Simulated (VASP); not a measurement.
# SnO (P4/mmm) in VASP: notebook

The runs below take SnO through single point, with PBE.

All numbers are computed with VASP 6.6.1; they aren't measurements. Logs are shortened: lines on timing, memory, paths and dates and some standing lists are left out, and cuts for length are marked.

### Step 1. The cell of the first run

It takes space group P4/mmm (No. 123, tetragonal). Conventional cell: a = 3.171 Å, b = 3.171 Å, c = 3.103 Å, α = 90.00°, β = 90.00°, γ = 90.00°. Sn (site symmetry 4/mmm) has 8 O at 2.73 Å and 6 Sn at 3.10 to 3.17 Å within 3.6 Å. Within 3.6 Å of O (site symmetry 4/mmm) lie 8 Sn at 2.73 Å and 6 O at 3.10 to 3.17 Å.

### Step 2. Single point, PBE (biaxial xy strain +2.2%)

File INCAR:

```
SYSTEM = SnO
PREC = Accurate ; ENCUT = 600
EDIFF = 1E-6 ; ISMEAR = -1
SIGMA = 0.02 ; LREAL = .False.
LASPH = .True. ; NELM = 120
ALGO = Normal ; ISIF = 2
LWAVE = .False. ; LCHARG = .True.
GGA = PE ; LELF = .True.
LVHAR = .True. ; NBANDS = 17
GGA_COMPAT = .False.
```

File KPOINTS:

```
Automatic mesh
0
Gamma
  8 8 8
  0 0 0
```

File POSCAR:

```
SnO
1.0
    3.1713713915      0.0000000000      0.0000000000
    0.0000000000      3.1713713915      0.0000000000
    0.0000000000      0.0000000000      3.1034067830
Sn O
1 1
Direct
    0.0000000000      0.0000000000      0.0000000000
    0.5000000000      0.5000000000      0.5000000000
```

Potentials or basis: VASP PAW PBE potentials, release 64 (Sn_d, O).

The run is started by

```bash
$ cat potpaw_PBE.64/Sn_d/POTCAR potpaw_PBE.64/O/POTCAR > POTCAR
$ mpirun -np 1 vasp_std > vasp.out
```

OUTCAR:

```text
SYSTEM = SnO
   PREC = Accurate
   ENCUT = 600
   EDIFF = 1E-6
   ISMEAR = -1
   LREAL = .False.
   LASPH = .True.
   NELM = 120
   ISIF = 2
   GGA = PE

 ion  position               nearest neighbor table
   1  0.000  0.000  0.000-   2 2.73   2 2.73   2 2.73   2 2.73   2 2.73   2 2.73   2 2.73   2 2.73

   2  0.500  0.500  0.500-   1 2.73   1 2.73   1 2.73   1 2.73   1 2.73   1 2.73   1 2.73   1 2.73

  LATTYP: Found a simple tetragonal cell.
 ALAT       =     3.1713713915
 C/A-ratio  =     0.9785693317

  Lattice vectors:

 A1 = (   3.1713713915,   0.0000000000,   0.0000000000)
 A2 = (   0.0000000000,   3.1713713915,   0.0000000000)
 A3 = (   0.0000000000,   0.0000000000,   3.1034067830)

Analysis of symmetry for initial positions (statically):
=====================================================================
 Subroutine PRICEL returns:
 Original cell was already a primitive cell.

 Routine SETGRP: Setting up the symmetry group for a
 simple tetragonal supercell.

 Subroutine GETGRP returns: Found 16 space group operations
 (whereof 16 operations were pure point group operations)
 out of a pool of 16 trial point group operations.

The static configuration has the point symmetry D_4h.

Analysis of symmetry for dynamics (positions and initial velocities):
=====================================================================
 Subroutine PRICEL returns:
 Original cell was already a primitive cell.

 Routine SETGRP: Setting up the symmetry group for a
 simple tetragonal supercell.

 Subroutine GETGRP returns: Found 16 space group operations
 (whereof 16 operations were pure point group operations)
 out of a pool of 16 trial point group operations.

The dynamic configuration has the point symmetry D_4h.

 Subroutine INISYM returns: Found 16 space group operations
 (whereof 16 operations are pure point group operations),
 and found     1 'primitive' translations

----------------------------------------------------------------------------------------

                                     Primitive cell

  volume of cell :      31.2128

  direct lattice vectors                    reciprocal lattice vectors
     3.171371392  0.000000000  0.000000000     0.315321000  0.000000000  0.000000000
     0.000000000  3.171371392  0.000000000     0.000000000  0.315321000  0.000000000
     0.000000000  0.000000000  3.103406783     0.000000000  0.000000000  0.322226530

  length of vectors
     3.171371392  3.171371392  3.103406783     0.315321000  0.315321000  0.322226530

  position of ions in fractional coordinates (direct lattice)
     0.000000000  0.000000000  0.000000000
     0.500000000  0.500000000  0.500000000

  ion indices of the primitive-cell ions
   primitive index   ion index
                 1           1
                 2           2

----------------------------------------------------------------------------------------

 KPOINTS: Automatic mesh

Automatic generation of k-mesh.
 Grid dimensions read from file:
 generate k-points for:    8    8    8

 Generating k-lattice:

  Cartesian coordinates                     Fractional coordinates (reciprocal lattice)
     0.039415125  0.000000000  0.000000000     0.125000000  0.000000000  0.000000000
     0.000000000  0.039415125  0.000000000     0.000000000  0.125000000  0.000000000
     0.000000000  0.000000000  0.040278316     0.000000000  0.000000000  0.125000000

  Length of vectors
     0.039415125  0.039415125  0.040278316

  Shift w.r.t. Gamma in fractional coordinates (k-lattice)
     0.000000000  0.000000000  0.000000000

 Subroutine IBZKPT returns following result:
 ===========================================

 Found     75 irreducible k-points:

 Following reciprocal coordinates:
            Coordinates               Weight
  0.000000  0.000000  0.000000      1.000000
  0.125000  0.000000  0.000000      4.000000
  0.250000  0.000000  0.000000      4.000000
  0.375000  0.000000  0.000000      4.000000
  0.500000  0.000000  0.000000      2.000000
  0.125000  0.125000  0.000000      4.000000
[... 16 lines left out ...]
  0.375000  0.125000  0.125000     16.000000
  0.500000  0.125000  0.125000      8.000000
 [... further k-points ...]
   k-points           NKPTS =     75   k-points in BZ     NKDIM =     75   number of bands    NBANDS=     17
   number of dos      NEDOS =    301   number of ions     NIONS =      2
   total plane-waves  NPLWV =  21952
   dimension x,y,z NGX =    28 NGY =   28 NGZ =   28
   dimension x,y,z NGXF=    56 NGYF=   56 NGZF=   56
   ions per type =               1   1
   NGX,Y,Z   is equivalent  to a cutoff of  14.68, 14.68, 15.00 a.u.
   NGXF,Y,Z  is equivalent  to a cutoff of  29.36, 29.36, 30.00 a.u.
 SYSTEM =  SnO
   PREC   = accura    normal or accurate (medium, high low for compatibility)
   ISTART =      0    job   : 0-new  1-cont  2-samecut
   ICHARG =      2    charge: 1-file 2-atom 10-const
   ISPIN  =      1    spin polarized calculation?
   LNONCOLLINEAR =      F non collinear calculations
   LSORBIT =      F    spin-orbit coupling
   LASPH  =      T    aspherical Exc in radial PAW
   ENCUT  =  600.0 eV  44.10 Ry    6.64 a.u.   6.33  6.33  6.20*2*pi/ulx,y,z
   NELM   =    120;   NELMIN=  2; NELMDL= -5     # of ELM steps
   EDIFF  = 0.1E-05   stopping-criterion for ELM
   LREAL  =      F    real-space projection
[... 7 lines left out ...]
   TEBEG  =    0.0;   TEEND  =   0.0 temperature during run
   PSTRESS=    0.0 pullay stress
   NELECT =      20.0000    total number of electrons
   NUPDOWN=      -1.0000    fix difference up-down
   EMIN   =  10.00;   EMAX   =-10.00  energy-range for DOS
   EFERMI =   0.00;   METHOD = LEGACY
   ISMEAR =    -1;   SIGMA  =   0.02  broadening in eV -4-tet -1-fermi 0-gaus
   EFERMI_NEDOS =   21; number of points for ismear=-14 and -15
   IALGO  =     38    algorithm
   IMIX   =      4    mixing-type and parameters
     AMIX     =   0.40;   BMIX     =  1.00
     AMIX_MAG =   1.60;   BMIX_MAG =  1.00
  volume/ion in A,a.u.               =      15.61       105.32
  Fermi-wavevector in a.u.,A,eV,Ry     =   1.411369  2.667100 27.102288  1.991962
  Thomas-Fermi vector in A             =   2.533227
   LORBIT       =      0    0 simple, 1 ext, 2 COOP (PROOUT), +10 PAW based schemes
   GGA     = PE    functional components
   LHFCALC =     F    Hartree Fock is set to
   AEXX    =    0.0000 exact exchange contribution
   IVDW    =     0    specifies the selected vdW correction
   LEPSILON=     F    determine dielectric tensor
   LRPA    =     F    only Hartree local field effects (RPA)
 non-spin polarized calculation
  energy-cutoff  :      600.00
  volume of cell :       31.21
 maximum number of plane-waves:      1064
 NGX is ok and might be reduce to    28

 number of electron      20.0000003 magnetization

 Free energy of the ion-electron system (eV)
  ---------------------------------------------------
  ext. energy  EPLUGINS =         0.00000000
  ---------------------------------------------------
  free energy    TOTEN  =        -9.83052343 eV

  energy without entropy =       -9.82991828  energy(sigma->0) =       -9.83022086

 E-fermi :   7.8556     XC(G=0): -11.1822

 val. band max:        7.8399997497   @ k =   0.1250   0.0000   0.5000
 cond. band min:       7.8718143576   @ k =   0.5000   0.0000   0.1250
 fundamental gap:      0.0318146080
 Fermi energy:         7.8555755620

 k-point     1 :       0.0000    0.0000    0.0000
  band No.  band energies     occupation
      1     -13.9174      2.00000
      2     -13.8908      2.00000
      3     -13.5760      2.00000
      4     -13.5671      2.00000
      5     -13.5671      2.00000
      6      -9.9646      2.00000
[... 9 lines left out ...]
     16      26.1937      0.00000
     17      27.1408      0.00000

 k-point     2 :       0.1250    0.0000    0.0000
  band No.  band energies     occupation
      1     -13.9117      2.00000
      2     -13.8618      2.00000
      3     -13.5874      2.00000
      4     -13.5781      2.00000
      5     -13.5662      2.00000
      6      -9.8818      2.00000
[... 9 lines left out ...]
     16      25.2511      0.00000
     17      26.1578      0.00000

 k-point     3 :       0.2500    0.0000    0.0000
  band No.  band energies     occupation
      1     -13.9053      2.00000
      2     -13.7841      2.00000
      3     -13.6148      2.00000
      4     -13.6047      2.00000
      5     -13.5639      2.00000
      6      -9.6696      2.00000
[... 9 lines left out ...]
     16      22.7882      0.00000
     17      25.2626      0.00000

 k-point     4 :       0.3750    0.0000    0.0000
  band No.  band energies     occupation
      1     -13.9002      2.00000
      2     -13.7052      2.00000
      3     -13.6420      2.00000
      4     -13.6311      2.00000
      5     -13.5617      2.00000
      6      -9.4376      2.00000
[... 9 lines left out ...]
     16      22.6862      0.00000
     17      24.9868      0.00000

 k-point     5 :       0.5000    0.0000    0.0000
  band No.  band energies     occupation
      1     -13.8982      2.00000
      2     -13.6723      2.00000
      3     -13.6532      2.00000
      4     -13.6420      2.00000
      5     -13.5608      2.00000
      6      -9.3346      2.00000
[... 9 lines left out ...]
     16      24.3255      0.00000
     17      24.9863      0.00000

 k-point     6 :       0.1250    0.1250    0.0000
  band No.  band energies     occupation
      1     -13.8987      2.00000
      2     -13.8398      2.00000
      3     -13.6011      2.00000
      4     -13.5779      2.00000
      5     -13.5763      2.00000
      6      -9.7993      2.00000
[... 9 lines left out ...]
     16      23.8916      0.00000
     17      25.9291      0.00000

 k-point     7 :       0.2500    0.1250    0.0000
  band No.  band energies     occupation
      1     -13.8858      2.00000
      2     -13.7679      2.00000
      3     -13.6336      2.00000
      4     -13.6034      2.00000
      5     -13.5745      2.00000
      6      -9.5892      2.00000
[... 9 lines left out ...]
     16      22.2494      0.00000
     17      25.1220      0.00000

 k-point     8 :       0.3750    0.1250    0.0000
  band No.  band energies     occupation
      1     -13.8790      2.00000
      2     -13.6898      2.00000
      3     -13.6656      2.00000
      4     -13.6295      2.00000
      5     -13.5720      2.00000
      6      -9.3612      2.00000
[... 9 lines left out ...]
     16      23.3071      0.00000
     17      24.2649      0.00000
[... 203 lines left out ...]
      1     -13.8691      2.00000
      2     -13.6917      2.00000
      3     -13.6575      2.00000
      4     -13.6399      2.00000
      5     -13.5748      2.00000
      6      -9.3567      2.00000
[... 9 lines left out ...]
     16      23.6017      0.00000
     17      24.4307      0.00000

 k-point    20 :       0.5000    0.0000    0.1250
  band No.  band energies     occupation
      1     -13.8672      2.00000
      2     -13.6704      2.00000
      3     -13.6583      2.00000
      4     -13.6510      2.00000
      5     -13.5738      2.00000
      6      -9.2563      2.00000
[... 9 lines left out ...]
     16      23.6384      0.00000
     17      24.5202      0.00000

 k-point    21 :       0.1250    0.1250    0.1250
  band No.  band energies     occupation
      1     -13.8577      2.00000
      2     -13.8376      2.00000
      3     -13.6011      2.00000
      4     -13.5933      2.00000
      5     -13.5908      2.00000
      6      -9.7132      2.00000
[... 9 lines left out ...]
     16      23.8076      0.00000
     17      23.8879      0.00000

 k-point    22 :       0.2500    0.1250    0.1250
  band No.  band energies     occupation
      1     -13.8492      2.00000
      2     -13.7607      2.00000
      3     -13.6343      2.00000
      4     -13.6211      2.00000
      5     -13.5891      2.00000
      6      -9.5084      2.00000
[... 9 lines left out ...]
     16      22.5490      0.00000
     17      23.2306      0.00000

 k-point    23 :       0.3750    0.1250    0.1250
  band No.  band energies     occupation
      1     -13.8443      2.00000
      2     -13.6799      2.00000
      3     -13.6673      2.00000
      4     -13.6494      2.00000
      5     -13.5860      2.00000
      6      -9.2878      2.00000
[... 9 lines left out ...]
     16      22.3165      0.00000
     17      24.1120      0.00000

 k-point    24 :       0.5000    0.1250    0.1250
  band No.  band energies     occupation
      1     -13.8424      2.00000
      2     -13.6810      2.00000
      3     -13.6610      2.00000
      4     -13.6462      2.00000
      5     -13.5846      2.00000
      6      -9.1909      2.00000
[... 9 lines left out ...]
     16      21.9476      0.00000
     17      25.5846      0.00000

 [... further k-points ...]

------------------------ aborting loop because EDIFF is reached ----------------------------------------

  FORCE on cell =-STRESS in cart. coord.  units (eV):
  Direction    XX          YY          ZZ          XY          YZ          ZX
  --------------------------------------------------------------------------------------
  -------------------------------------------------------------------------------------
  Total       -0.4473020     -0.4473020      0.0028847      0.0000000      0.0000000      0.0000000
  in kB      -22.9603511    -22.9603511      0.1480763      0.0000000      0.0000000      0.0000000
  external PRESSURE =     -15.2575419 kB  Pullay stress =       0.0000000 kB

 VOLUME and BASIS-vectors are now :
 -----------------------------------------------------------------------------
  energy-cutoff  :      600.00
  volume of cell :       31.21
      direct lattice vectors                 reciprocal lattice vectors
     3.171371392  0.000000000  0.000000000     0.315321000  0.000000000  0.000000000
     0.000000000  3.171371392  0.000000000     0.000000000  0.315321000  0.000000000
     0.000000000  0.000000000  3.103406783     0.000000000  0.000000000  0.322226530

 POSITION                                       TOTAL-FORCE (eV/Angst)
 -----------------------------------------------------------------------------------
      0.00000      0.00000      0.00000         0.000000      0.000000      0.000000
      1.58569      1.58569      1.55170         0.000000      0.000000      0.000000
 -----------------------------------------------------------------------------------
    total drift:                                0.000000      0.000000      0.000000

  FREE ENERGIE OF THE ION-ELECTRON SYSTEM (eV)
  ---------------------------------------------------
  free  energy   TOTEN  =        -9.8305234330 eV

  energy  without entropy=       -9.8299182776  energy(sigma->0) =       -9.83022086
```

Wall time 42 s (1 thread of AMD EPYC (Zen 3), shared host); peak memory 0.16 GiB.

Results:

| Quantity | Value |
| --- | --- |
| Free energy | -9.8305 eV |
| Pressure | -1.5 GPa |
| Band gap on the k mesh | zero (bands 10 and 11 overlap by 0.22 eV) |

Caveat: the cell differs from its parent crystal (biaxial xy strain +2.2%); the structure was generated, so it needn't be the stable form of SnO; semilocal functionals underestimate gaps, and a narrow one can read as zero; spin-orbit coupling is left out, which moves the levels of the heavy elements.

### Step 3. Single point, PBE (epitaxial xy strain +2.7%)

File INCAR:

```
ALGO = Normal
EDIFF = 1E-6
ENCUT = 600
GGA = PE
GGA_COMPAT = False
ISIF = 2
ISMEAR = -1
LASPH = True
LCHARG = True
LELF = True
LREAL = False
LVHAR = True
LWAVE = False
NBANDS = 17
NELM = 120
PREC = Accurate
SIGMA = 0.02
```

File KPOINTS:

```
k-points
0
Gamma
  8 8 8
```

File POSCAR:

```
SnO
1.0
    3.1859574034      0.0000000000      0.0000000000
    0.0000000000      3.1859574034      0.0000000000
    0.0000000000      0.0000000000      3.0435195960
Sn O
1 1
Direct
    0.0000000000      0.0000000000      0.0000000000
    0.5000000000      0.5000000000      0.5000000000
```

Potentials or basis: VASP PAW PBE potentials, release 64 (Sn_d, O).

The run is started by

```bash
$ cat potpaw_PBE.64/Sn_d/POTCAR potpaw_PBE.64/O/POTCAR > POTCAR
$ mpirun -np 1 vasp_std > vasp.out
```

It took 28 s on 1 thread of Intel Xeon 8481C, shared host; peak memory 0.18 GiB.

Results (log left out):

| Item | Value |
| --- | --- |
| Free energy | -9.8198 eV |
| Pressure | -0.6 GPa |
| Band gap on the k mesh | zero (bands 10 and 11 overlap by 0.49 eV) |

Stress tensor (GPa, compression positive):
```
-2.54  0.00  0.00
 0.00 -2.54  0.00
 0.00  0.00  3.34
```

Levels at points of the mesh, in eV from the Fermi level:
```csv
k point,band 7,band 8,band 9,band 10,band 11,band 12,band 13,band 14
"(0.00, 0.00, 0.00)",-7.55,-2.62,-2.62,-2.12,7.54,7.54,7.63,8.39
"(0.50, 0.00, 0.00)",-8.95,-1.85,-1.52,-0.96,0.35,6.40,7.81,11.06
"(0.50, 0.50, 0.00)",-5.45,-5.45,-5.26,-1.41,3.55,3.55,8.98,10.33
"(0.00, 0.00, 0.50)",-8.46,-1.79,-1.79,-1.42,0.38,6.92,6.92,10.82
"(0.50, 0.00, 0.50)",-5.37,-5.23,-4.59,-1.67,2.95,3.55,8.32,9.41
"(0.50, 0.50, 0.50)",-3.28,-3.21,-3.21,-1.47,-0.44,0.19,0.19,11.90
```

Caveat: the cell differs from its parent crystal (epitaxial xy strain +2.7%); the stress differs along the axes, from -3 to 3 GPa; the structure was generated, so it needn't be the stable form of SnO; semilocal functionals underestimate gaps, and a narrow one can read as zero; spin-orbit coupling is left out, which moves the levels of the heavy elements.

The gap in the log of VASP goes by the Fermi energy; the results here count the filled bands.